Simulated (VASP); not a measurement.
# Li2S (Fm-3m) in VASP: a series of runs

Li2S is run at these levels: PBE, PBEsol; tasks: dielectric tensor, vibrations by perturbation theory.

Program: VASP 6.6.1. These are calculated values, not measurements. Logs are shortened: lines on timing, memory, paths and dates and some standing lists are left out, and cuts for length are marked.

## Step 1: The cell of the first run

Symmetry: Fm-3m, No. 225, cubic system. Conventional cell: a = 5.691 Å, b = 5.691 Å, c = 5.691 Å, α = 90.00°, β = 90.00°, γ = 90.00°. Li (site symmetry -43m) has 4 S at 2.46 Å and 6 Li at 2.85 Å within 3.3 Å. Within 3.3 Å of S (site symmetry m-3m) lie 8 Li at 2.46 Å.

## Step 2: Dielectric tensor, PBE

Input file INCAR:

```
SYSTEM = Li2S
ALGO = Normal
EDIFF = 1E-8
ENCUT = 650
GGA = PE
GGA_COMPAT = .False.
ISIF = 2
ISMEAR = 0
LASPH = .True.
LCHARG = .False.
LEPSILON = .True.
LREAL = .False.
LWAVE = .False.
NELM = 120
PREC = Accurate
SIGMA = 0.01
```

Input file KPOINTS:

```
k-points
0
Gamma
  6 6 6
  0 0 0
```

Input file POSCAR:

```
Li2S
1.0
    0.0000000000      2.8452944194      2.8452944194
    2.8452944194      0.0000000000      2.8452944194
    2.8452944194      2.8452944194      0.0000000000
Li S
2 1
Direct
    0.2500000000      0.2500000000      0.2500000000
    0.7500000000      0.7500000000      0.7500000000
    0.0000000000      0.0000000000      0.0000000000
```

Potentials or basis: VASP PAW PBE potentials, release 64 (Li_sv, S).

On the command line:

```sh
$ cat potpaw_PBE.64/Li_sv/POTCAR potpaw_PBE.64/S/POTCAR > POTCAR
$ mpirun -np 1 vasp_std > vasp.out
```

OUTCAR:

```text
SYSTEM = Li2S
   EDIFF = 1E-8
   ENCUT = 650
   GGA = PE
   ISIF = 2
   ISMEAR = 0
   LASPH = .True.
   LEPSILON = .True.
   LREAL = .False.
   NELM = 120
   PREC = Accurate

 ion  position               nearest neighbor table
   1  0.250  0.250  0.250-   3 2.46   3 2.46   3 2.46   3 2.46
   2  0.750  0.750  0.750-   3 2.46   3 2.46   3 2.46   3 2.46
   3  0.000  0.000  0.000-   2 2.46   2 2.46   2 2.46   1 2.46   2 2.46   1 2.46   1 2.46   1 2.46

  LATTYP: Found a face centered cubic cell.
 ALAT       =     5.6905888388

  Lattice vectors:

 A1 = (   0.0000000000,   2.8452944194,   2.8452944194)
 A2 = (   2.8452944194,   0.0000000000,   2.8452944194)
 A3 = (   2.8452944194,   2.8452944194,   0.0000000000)

Analysis of symmetry for initial positions (statically):
=====================================================================
 Subroutine PRICEL returns:
 Original cell was already a primitive cell.

 Routine SETGRP: Setting up the symmetry group for a
 face centered cubic supercell.

 Subroutine GETGRP returns: Found 48 space group operations
 (whereof 48 operations were pure point group operations)
 out of a pool of 48 trial point group operations.

The static configuration has the point symmetry O_h .

Analysis of symmetry for dynamics (positions and initial velocities):
=====================================================================
 Subroutine PRICEL returns:
 Original cell was already a primitive cell.

 Routine SETGRP: Setting up the symmetry group for a
 face centered cubic supercell.

 Subroutine GETGRP returns: Found 48 space group operations
 (whereof 48 operations were pure point group operations)
 out of a pool of 48 trial point group operations.

The dynamic configuration has the point symmetry O_h .

 Subroutine INISYM returns: Found 48 space group operations
 (whereof 48 operations are pure point group operations),
 and found     1 'primitive' translations

----------------------------------------------------------------------------------------

                                     Primitive cell

  volume of cell :      46.0693

[... 358 lines left out ...]
      1.42265      1.42265      1.42265        -0.000000     -0.000000     -0.000000
      4.26794      4.26794      4.26794         0.000000      0.000000      0.000000
      0.00000      0.00000      0.00000        -0.000000     -0.000000      0.000000
 -----------------------------------------------------------------------------------
    total drift:                                0.000000      0.000000      0.000000

  FREE ENERGIE OF THE ION-ELECTRON SYSTEM (eV)
  ---------------------------------------------------
  free  energy   TOTEN  =       -11.9948945047 eV

  energy  without entropy=      -11.9948945047  energy(sigma->0) =      -11.99489450

 HEAD OF MICROSCOPIC STATIC DIELECTRIC TENSOR (INDEPENDENT PARTICLE, excluding Hartree and local field effects)
 ------------------------------------------------------
           4.331550    -0.000000     0.000000
          -0.000000     4.331550    -0.000000
           0.000000    -0.000000     4.331550
 ------------------------------------------------------

 Free energy of the ion-electron system (eV)
  ---------------------------------------------------
  ---------------------------------------------------
  free energy    TOTEN  =        -0.42425472 eV

  energy without entropy =       -0.42425472

------------------------ aborting loop because EDIFF is reached ----------------------------------------

--------------------------------------- Ionic step        2  -------------------------------------------

------------------------ aborting loop because EDIFF is reached ----------------------------------------

--------------------------------------- Ionic step        3  -------------------------------------------

 Free energy of the ion-electron system (eV)
  ---------------------------------------------------
  ---------------------------------------------------
  free energy    TOTEN  =        -0.42425532 eV

  energy without entropy =       -0.42425532

------------------------ aborting loop because EDIFF is reached ----------------------------------------

 PIEZOELECTRIC TENSOR FIELD DIRECTION 3  (e Angst)
 -----------------------------------------------------------------------------
     0.00005  0.00000 -0.00000           ( -0.00000  0.00000  0.00000)
     0.00000  0.00005 -0.00000           (  0.00000 -0.00000  0.00000)
     0.00000  0.00000 -0.00130           (  0.00000  0.00000  0.00000)

 PIEZOELECTRIC TENSOR FIELD DIRECTION 3  (C/m^2)
 -----------------------------------------------------------------------------
     0.00002  0.00000 -0.00000
     0.00000  0.00002 -0.00000
     0.00000  0.00000 -0.00045

 MACROSCOPIC STATIC DIELECTRIC TENSOR (including local field effects in DFT)
 ------------------------------------------------------
           3.908436     0.000000     0.000000
          -0.000000     3.908436     0.000000
          -0.000000    -0.000000     3.908436
 ------------------------------------------------------

 PIEZOELECTRIC TENSOR (including local field effects)  for field in x, y, z        (e  Angst)
          XX          YY          ZZ          XY          YZ          ZX
  --------------------------------------------------------------------------------
  x     0.00000     0.00000     0.00000     0.00000     0.00000     0.00000
  y     0.00000     0.00000     0.00000     0.00000     0.00000     0.00000
  z     0.00000     0.00000     0.00000     0.00000     0.00000     0.00000

 PIEZOELECTRIC TENSOR (including local field effects)  for field in x, y, z        (C/m^2)
          XX          YY          ZZ          XY          YZ          ZX
  --------------------------------------------------------------------------------
  x     0.00000     0.00000     0.00000     0.00000     0.00000     0.00000
  y     0.00000     0.00000     0.00000     0.00000     0.00000     0.00000
  z     0.00000     0.00000     0.00000     0.00000     0.00000     0.00000

 BORN EFFECTIVE CHARGES (including local field effects) (in |e|, cummulative output)
 ---------------------------------------------------------------------------------
 ion    1
    1     0.95048     0.00000     0.00000
    2     0.00000     0.95048     0.00000
    3     0.00000     0.00000     0.95048
 ion    2
    1     0.95048     0.00000     0.00000
    2     0.00000     0.95048     0.00000
    3     0.00000     0.00000     0.95048
 ion    3
    1    -1.90096     0.00000    -0.00000
    2    -0.00000    -1.90096    -0.00000
    3    -0.00000     0.00000    -1.90096
```

OSZICAR:

```text
N       E                     dE             d eps       ncg     rms          rms(c)
DAV:   1     0.464920656677E+02    0.46492E+02   -0.63055E+03   320   0.134E+03
DAV:   2    -0.521497903719E+01   -0.51707E+02   -0.49132E+02   390   0.225E+02
DAV:   3    -0.120266897669E+02   -0.68117E+01   -0.67950E+01   556   0.611E+01
[... 12 lines left out ...]
RMM:  14    -0.424263345515E+00    0.44898E-06   -0.52271E-05  1394   0.184E-03    0.114E-03
RMM:  15    -0.424262087820E+00    0.12577E-05   -0.87838E-06  1382   0.123E-03    0.991E-04
RMM:  16    -0.424255817914E+00    0.62699E-05   -0.20111E-05  1247   0.141E-03    0.108E-04
RMM:  17    -0.424255747473E+00    0.70441E-07   -0.15811E-06  1293   0.633E-04    0.584E-05
RMM:  18    -0.424255274892E+00    0.47258E-06   -0.83544E-06  1366   0.435E-04    0.427E-05
RMM:  19    -0.424255322280E+00   -0.47387E-07   -0.31852E-07  1059   0.311E-04    0.885E-06
```

Wall time 3 min (1 thread of Intel Xeon 6975P-C (Granite Rapids), shared host); peak memory 0.24 GiB.

Results:

```yaml
Band_gap_on_the_k_mesh: 3.39 eV (least direct gap 4.29 eV)
Electronic_dielectric_tensor_diagonal: 3.91
Born_charges_mean_of_the_diagonal: Li +0.95; S -1.90 e
```

Levels at points of the mesh, in eV from the valence-band top:
| k point | band 3 | band 4 | band 5 | band 6 | band 7 | band 8 | band 9 | band 10 |
| --- | --- | --- | --- | --- | --- | --- | --- | --- |
| (0.00, 0.00, 0.00) | -11.03 | 0.00 | 0.00 | 0.00 | 4.29 | 6.23 | 6.23 | 6.23 |
| (0.50, 0.00, 0.00) | -10.60 | -2.89 | -0.51 | -0.51 | 6.13 | 6.58 | 6.58 | 8.43 |
| (0.50, 0.50, 0.00) | -10.47 | -2.17 | -1.43 | -1.43 | 3.39 | 7.10 | 11.12 | 11.12 |

Electronic dielectric tensor:
```
3.91 0.00 0.00
0.00 3.91 0.00
0.00 0.00 3.91
```

Born effective charge tensors (e):
atom 1, Li
```
0.95 0.00 0.00
0.00 0.95 0.00
0.00 0.00 0.95
```
atom 2, Li
```
0.95 0.00 0.00
0.00 0.95 0.00
0.00 0.00 0.95
```
atom 3, S
```
-1.90  0.00  0.00
 0.00 -1.90  0.00
 0.00  0.00 -1.90
```

A k mesh can miss the band edges. A hybrid or GW would open this gap; PBE tends to underestimate it.

## Step 3: Vibrations by perturbation theory, PBEsol

This run uses another cell than the first one, of 15.06 Å³/atom.

Input file INCAR:

```
PREC = Accurate
ENCUT = 750
EDIFF = 1E-8
ISMEAR = 0
SIGMA = 0.01
LREAL = F
LASPH = T
NELM = 120
ALGO = Normal
ISIF = 2
LWAVE = F
LCHARG = T
GGA = PS
NBANDS = 13
IBRION = 8
NSW = 1
LEPSILON = T
GGA_COMPAT = F
```

Input file KPOINTS:

```
regular mesh
0
Gamma
  6 6 6
```

Input file POSCAR:

```
Li2S
1.0
    0.0000000000      2.8271126536      2.8271126536
    2.8271126536      0.0000000000      2.8271126536
    2.8271126536      2.8271126536      0.0000000000
Li S
2 1
Direct
    0.2500000000      0.2500000000      0.2500000000
    0.7500000000      0.7500000000      0.7500000000
    0.0000000000      0.0000000000      0.0000000000
```

Potentials or basis: VASP PAW PBE potentials, release 64 (Li_sv, S).

On the command line:

```sh
$ cat potpaw_PBE.64/Li_sv/POTCAR potpaw_PBE.64/S/POTCAR > POTCAR
$ mpirun -np 1 vasp_std > vasp.out
```

OUTCAR:

```text
PREC = Accurate
   ENCUT = 750
   EDIFF = 1E-8
   ISMEAR = 0
   LREAL = F
   LASPH = T
   NELM = 120
   ISIF = 2
   GGA = PS
   IBRION = 8
   NSW = 1
   LEPSILON = T

 ion  position               nearest neighbor table
   1  0.250  0.250  0.250-   3 2.45   3 2.45   3 2.45   3 2.45
   2  0.750  0.750  0.750-   3 2.45   3 2.45   3 2.45   3 2.45
   3  0.000  0.000  0.000-   2 2.45   2 2.45   2 2.45   1 2.45   2 2.45   1 2.45   1 2.45   1 2.45

  LATTYP: Found a face centered cubic cell.
 ALAT       =     5.6542253072

  Lattice vectors:

 A1 = (   0.0000000000,   2.8271126536,   2.8271126536)
 A2 = (   2.8271126536,   0.0000000000,   2.8271126536)
 A3 = (   2.8271126536,   2.8271126536,   0.0000000000)

Analysis of symmetry for initial positions (statically):
=====================================================================
 Subroutine PRICEL returns:
 Original cell was already a primitive cell.

 Routine SETGRP: Setting up the symmetry group for a
 face centered cubic supercell.

 Subroutine GETGRP returns: Found 48 space group operations
 (whereof 48 operations were pure point group operations)
 out of a pool of 48 trial point group operations.

The static configuration has the point symmetry O_h .

Analysis of symmetry for dynamics (positions and initial velocities):
=====================================================================
 Subroutine PRICEL returns:
 Original cell was already a primitive cell.

[... 514 lines left out ...]
 ion    1
    1     0.93525     0.00000     0.00000
    2     0.00000     0.93525     0.00000
    3     0.00000    -0.00000     0.93525
 ion    2
    1     0.93525     0.00000     0.00000
    2     0.00000     0.93525     0.00000
    3     0.00000    -0.00000     0.93525
 ion    3
    1    -1.87049    -0.00000     0.00000
    2    -0.00000    -1.87049     0.00000
    3     0.00000    -0.00000    -1.87049

 INTERNAL STRAIN TENSOR FOR ION    3 for displacements in x,y,z  (eV/Angst):
          X           Y           Z          XY          YZ          ZX
  --------------------------------------------------------------------------------
  x     0.00000     0.00000     0.00000     0.00000     0.00000     0.00000
  y     0.00000     0.00000     0.00000     0.00000     0.00000     0.00000
  z     0.00000     0.00000     0.00000     0.00000     0.00000     0.00000

 SECOND DERIVATIVES (NOT SYMMETRIZED)
 ------------------------------------
               1X          1Y          1Z          2X          2Y          2Z          3X          3Y          3Z
  1X    -2.951633    0.000000    0.000000    0.999720    0.000000    0.000000    1.951913    0.000000    0.000000
  1Y     0.000000   -2.951633    0.000000    0.000000    0.999720    0.000000    0.000000    1.951913    0.000000
  1Z     0.000000    0.000000   -2.951633    0.000000    0.000000    0.999720    0.000000    0.000000    1.951913
  2X     0.999720    0.000000    0.000000   -2.951633    0.000000    0.000000    1.951913    0.000000    0.000000
  2Y     0.000000    0.999720    0.000000    0.000000   -2.951633    0.000000    0.000000    1.951913    0.000000
  2Z     0.000000    0.000000    0.999720    0.000000    0.000000   -2.951633    0.000000    0.000000    1.951913
  3X     2.032794    0.000000    0.000000    2.032794    0.000000    0.000000   -4.065587    0.000000    0.000000
  3Y     0.000000    2.032794    0.000000    0.000000    2.032794    0.000000    0.000000   -4.065587    0.000000
  3Z     0.000000    0.000000    2.032794    0.000000    0.000000    2.032794    0.000000    0.000000   -4.065587

 Eigenvectors and eigenvalues of the dynamical matrix
 ----------------------------------------------------

   1 f  =   11.737204 THz    73.747029 2PiTHz  391.510991 cm-1    48.541155 meV
             X         Y         Z           dx          dy          dz
      1.413556  1.413556  1.413556     0.508803   -0.491040    0.000000
      4.240669  4.240669  4.240669    -0.508803    0.491040   -0.000000
      0.000000  0.000000  0.000000     0.000000   -0.000000    0.000000
[... 43 lines left out ...]
   9 f/i=    0.093676 THz     0.588582 2PiTHz    3.124685 cm-1     0.387411 meV
             X         Y         Z           dx          dy          dz
      1.413556  1.413556  1.413556    -0.033005   -0.394164   -0.000000
      4.240669  4.240669  4.240669    -0.033005   -0.394164   -0.000000
      0.000000  0.000000  0.000000    -0.069166   -0.826019    0.000000

--------------------------------------------------------------------------------------------------------

 MACROSCOPIC STATIC DIELECTRIC TENSOR IONIC CONTRIBUTION
 ------------------------------------------------------
           3.491535    -0.000000     0.000000
          -0.000000     3.491535     0.000000
           0.000000     0.000000     3.491535
 ------------------------------------------------------

 ELASTIC MODULI CONTR FROM IONIC RELAXATION (kBar)
 Direction    XX          YY          ZZ          XY          YZ          ZX
 --------------------------------------------------------------------------------
 XX          -0.0000     -0.0000     -0.0000      0.0000     -0.0000      0.0000
 YY          -0.0000     -0.0000     -0.0000      0.0000     -0.0000      0.0000
 ZZ          -0.0000     -0.0000     -0.0000     -0.0000     -0.0000      0.0000
 XY           0.0000      0.0000     -0.0000    -46.3184      0.0000     -0.0000
 YZ          -0.0000     -0.0000     -0.0000      0.0000    -46.3184      0.0000
 ZX           0.0000      0.0000      0.0000     -0.0000      0.0000    -46.3184
 --------------------------------------------------------------------------------

 PIEZOELECTRIC TENSOR IONIC CONTR  for field in x, y, z        (C/m^2)
          XX          YY          ZZ          XY          YZ          ZX
  --------------------------------------------------------------------------------
  x     0.00000    -0.00000    -0.00000    -0.00000     0.00000     0.00000
  y    -0.00000    -0.00000    -0.00000    -0.00000     0.00000     0.00000
  z    -0.00000    -0.00000     0.00000     0.00000     0.00000    -0.00000
```

stdout:

```text
POSCAR found type information on POSCAR LiS
 POSCAR found :  2 types and       3 ions
 scaLAPACK will be used
 -----------------------------------------------------------------------------
|                                                                             |
|                                                                             |
[... 39 lines left out ...]
 first order change of Fermi-energy  -0.15123E-03
 force on displaced ion       1 direction 1 :  -2.952  -0.000  -0.000
 Born effective charge ion    1 direction 1 :   0.931   0.000   0.000
 Linear response progress:
 first order change of Fermi-energy   0.31648E-04
 force on displaced ion       3 direction 1 :  -4.066   0.000   0.000
 Born effective charge ion    3 direction 1 :  -1.873   0.000   0.000
 Born effective charges drift removed
 Linear response finished
```

It took 5.2 min on 1 thread of Intel Xeon 6975P-C (Granite Rapids), shared host; peak memory 0.29 GiB.

What came out:

* Electronic dielectric tensor (diagonal): 4.00
* Born charges (mean of the diagonal): Li +0.94; S -1.87 e
* Highest phonon frequency at Γ, LO-TO splitting left out: 392 cm⁻¹

Phonon frequencies in cm⁻¹ (negative: imaginary):
```tsv
q point	frequencies
(0.000, 0.000, 0.000)	-3 -3 -3 332 332 332 392 392 392
```

Electronic dielectric tensor:
```
4.00 0.00 0.00
0.00 4.00 0.00
0.00 0.00 4.00
```

Born effective charge tensors (e):
atom 1, Li
```
0.94 0.00 0.00
0.00 0.94 0.00
0.00 0.00 0.94
```
atom 2, Li
```
0.94 0.00 0.00
0.00 0.94 0.00
0.00 0.00 0.94
```
atom 3, S
```
-1.87  0.00  0.00
 0.00 -1.87  0.00
 0.00  0.00 -1.87
```

Caveat: the PAW data sets were made with another functional, which shifts forces and pressure a little.
